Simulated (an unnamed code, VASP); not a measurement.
## Al3GaIr: VASP beside the unnamed code

```
CELL_PARAMETERS angstrom
4.76304 0.00000 0.00000
0.00000 4.76304 0.00000
0.00000 0.00000 4.76304
ATOMIC_POSITIONS crystal
Al 0.50000 0.00000 0.00000
Al 0.00000 0.50000 0.00000
Al 0.00000 0.00000 0.50000
Ga 0.50000 0.50000 0.50000
Ir 0.00000 0.00000 0.00000
```

Change from the starting cell: species swapped into the Lu3PbC type (Pm-3m, No. 221).

Alike in both runs: functional PBE; k mesh 4 × 4 × 4; occupations gaussian, width 0.1 eV; no spin polarisation.

The unnamed code relaxed the structure, and its values are those at the end. VASP's run is a single point on that final structure, the one shown.

|  | VASP | unnamed code |
| --- | --- | --- |
| version | VASP 6.6.1 | unnamed code |
| potentials or method | VASP PAW PBE potentials, release 64 (Al, Ga_d, Ir) | scalar-relativistic, plane waves, PAW |
| plane-wave cutoff (eV) | 520 | 420 |
| valence electrons in the cell | 31 | 39 |

```tsv
	VASP	unnamed code	unnamed code less VASP
gap on the k mesh at the Fermi level (eV)	none	none	-
pressure (GPa)	0.2	0.2	+0.03
```

A gap of «none» marks a metal or a gap that the smearing closes. VASP's potentials hold 31 valence electrons a cell and the unnamed code's 39, so a difference there can come from the potentials and not from the codes.

Spin-orbit coupling is off throughout.

How long it took:

- unnamed code: 7.8 s of wall time on 1 thread of an Intel Xeon 6975P-C (Granite Rapids), started by `dft run input.yaml --threads 1 --pin off --max-ram 2560MiB --backend cpu --events-out ev --progress --plain --runs-dir out`.

Each run was timed once on a host shared with other jobs, which can slow it. The unnamed code's time covers its whole relaxation, of 8 steps. The unnamed code was a development build.
